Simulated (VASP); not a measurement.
Set up this calculation in VASP 6.6.1, as the native input.

```
Task                   : single point
Functional             : PBEsol
Potentials or basis    : VASP PAW PBE potentials, release 64 (O, Te, Cd)
Cutoff                 : 600 eV
k mesh                 : 6 × 6 × 6
Occupations            : methfessel-paxton, width 0.05 eV
Spin                   : no spin polarisation
Dipole correction      : no
Further INCAR settings : ALGO = Normal; EDIFF = 1e-06; NBANDS = 26
```

The structure of Cd2TeO lies in POSCAR:

```
Cd2TeO
1.0
    1.8891046715      1.0906750906      6.4185605697
   -1.8891046715      1.0906750906      6.4185605697
    0.0000000000     -2.1813501812      6.4185605697
O Te Cd
1 1 2
Direct
    1.0000000000      0.0000000000      0.0000000000
    0.5000000000      0.5000000000      0.5000000000
    0.2722029345      0.2722029345      0.2722029345
    0.7277970655      0.7277970655      0.7277970655
```

One way to write it, as run:

INCAR

```
ALGO = Normal
EDIFF = 1E-6
ENCUT = 600
GGA = PS
GGA_COMPAT = False
ISIF = 2
ISMEAR = 1
LASPH = True
LCHARG = False
LREAL = False
LWAVE = False
NBANDS = 26
NELM = 120
PREC = Accurate
SIGMA = 0.05
```

KPOINTS

```
k-points
0
Gamma
  6 6 6
```

Potentials or basis: VASP PAW PBE potentials, release 64 (O, Te, Cd).

The run is started by

```console
$ cat potpaw_PBE.64/O/POTCAR potpaw_PBE.64/Te/POTCAR potpaw_PBE.64/Cd/POTCAR > POTCAR
$ mpirun -np 1 vasp_std > vasp.out
```

It gave:

| Item | Value |
| --- | --- |
| Pressure | -1.9 GPa |
| Largest force | 0.156 eV/Å |
| Band gap on the k mesh | zero (bands 18 and 19 overlap by 1.19 eV) |

Caveat: the PAW data sets were made with another functional, which shifts forces and pressure a little; spin-orbit coupling is left out, which moves the levels of the heavy elements.

It took 3.1 min on 1 thread of Intel(R) Xeon(R) Processor (Emerald Rapids), on a shared host, peak memory 0.43 GiB.
